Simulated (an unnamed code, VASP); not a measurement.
One calculation of CO2, two programs

POSCAR

```
CO2
1.0
    5.6300000000      0.0000000000      0.0000000000
    0.0000000000      5.6300000000      0.0000000000
    0.0000000000      0.0000000000      5.6300000000
C O
4 8
Direct
    0.0000000000      0.0000000000      0.0000000000
    0.5000000000      0.0000000000      0.5000000000
    0.5000000000      0.5000000000      0.0000000000
    0.0000000000      0.5000000000      0.5000000000
    0.1080000000      0.1080000000      0.1080000000
    0.3920000000      0.8920000000      0.6080000000
    0.6080000000      0.3920000000      0.8920000000
    0.8920000000      0.6080000000      0.3920000000
    0.8920000000      0.8920000000      0.8920000000
    0.6080000000      0.1080000000      0.3920000000
    0.3920000000      0.6080000000      0.1080000000
    0.1080000000      0.3920000000      0.6080000000
```

The input INCAR.step1:

```
SYSTEM = CO2
PREC = Accurate
ENCUT = 660
ISMEAR = -1
SIGMA = 0.1
LREAL = .False.
LASPH = .True.
NELM = 120
NBANDS = 44
GGA = PE
ALGO = Normal
EDIFF = 1E-5
LWAVE = .True.
LCHARG = .False.
GGA_COMPAT = .False.
```

Contents of INCAR.step2:

```
SYSTEM = CO2
PREC = Accurate
ENCUT = 660
EDIFF = 1E-6
ISMEAR = -1
SIGMA = 0.1
LREAL = .False.
LASPH = .True.
NELM = 120
ALGO = Normal
ISIF = 2
LWAVE = .False.
LCHARG = .False.
METAGGA = R2SCAN
LMIXTAU = .True.
NBANDS = 44
ISTART = 1
GGA_COMPAT = .False.
```

Contents of KPOINTS:

```
Automatic mesh
0
Gamma
  5 5 5
  0 0 0
```

Input for the unnamed code:

```yaml
crystal:
  lattice:
    - [5.63, 0.0, 0.0]
    - [0.0, 5.63, 0.0]
    - [0.0, 0.0, 5.63]
  atoms:
    - { symbol: C, position: [0.0, 0.0, 0.0] }
    - { symbol: C, position: [0.5, 0.0, 0.5] }
    - { symbol: C, position: [0.5, 0.5, 0.0] }
    - { symbol: C, position: [0.0, 0.5, 0.5] }
    - { symbol: O, position: [0.108, 0.108, 0.108] }
    - { symbol: O, position: [0.392, 0.892, 0.608] }
    - { symbol: O, position: [0.608, 0.392, 0.892] }
    - { symbol: O, position: [0.892, 0.608, 0.392] }
    - { symbol: O, position: [0.892, 0.892, 0.892] }
    - { symbol: O, position: [0.608, 0.108, 0.392] }
    - { symbol: O, position: [0.392, 0.608, 0.108] }
    - { symbol: O, position: [0.108, 0.392, 0.608] }
  symmetry: { tolerance: 0.0003 }
kpoints:
  mp_grid: { grid: [5, 5, 5], shift: [0, 0, 0] }
  band_path:
    path:
      - [0.0, 0.0, 0.0]
      - [0.0, 0.5, 0.0]
      - [0.5, 0.5, 0.0]
      - [0.0, 0.0, 0.0]
      - [0.5, 0.5, 0.5]
      - [0.0, 0.5, 0.0]
      - [0.5, 0.5, 0.5]
      - [0.5, 0.5, 0.0]
      - [0.5, 0.0, 0.0]
    npoints: 7
magnetization:
  spin_polarized: false
scf:
  occupations: { method: fermi_dirac }
  lower_state_search: "off"
  max_iter: 200
hamiltonian:
  pseudopotentials: { kind: paw }
  xc: r2scan
basis:
  ecutwfc: 500
  fft_grid_basis: typed
output:
  forces: true
  stress: true
  eigenvalues: true
  bader: true
  populations: true
  elf: true
  write_potential: true
  volumetric_format: npy
  dos:
    e_range: [-12, 8]
    de: 0.05
    projected: { site_lists: { C: [C], O: [O] } }
checkpoint:
  read: saved_state
```

Alike in both runs: task single point; functional r2SCAN; k mesh 5 × 5 × 5; no spin polarisation.

|  | VASP | unnamed code |
| --- | --- | --- |
| version | VASP 6.6.1 | unnamed code |
| potentials or method | VASP PAW PBE potentials, release 64 (C, O) | PAW plane waves |
| plane-wave cutoff (eV) | 660 | 500 |
| occupations | fermi-dirac, width 0.1 eV | fermi-dirac |
| valence electrons in the cell | 64 | 64 |

VASP gave:

| Item | Value |
| --- | --- |
| gap on the k mesh at the Fermi level (eV) | 8.36 |
| rms of the force components (eV/Å) | 8.677 |

**Question.** Estimate the unnamed code's values.

**Answer.** gap on the k mesh at the Fermi level (eV): 8.36; rms of the force components (eV/Å): 7.998.

VASP's potentials were made for PBE, not for r2SCAN. Atom by atom the forces differ by 0.679 eV/Å (rms over components).

Noted on VASP's run: the standard files for N, O and F lose accuracy on very short bonds.
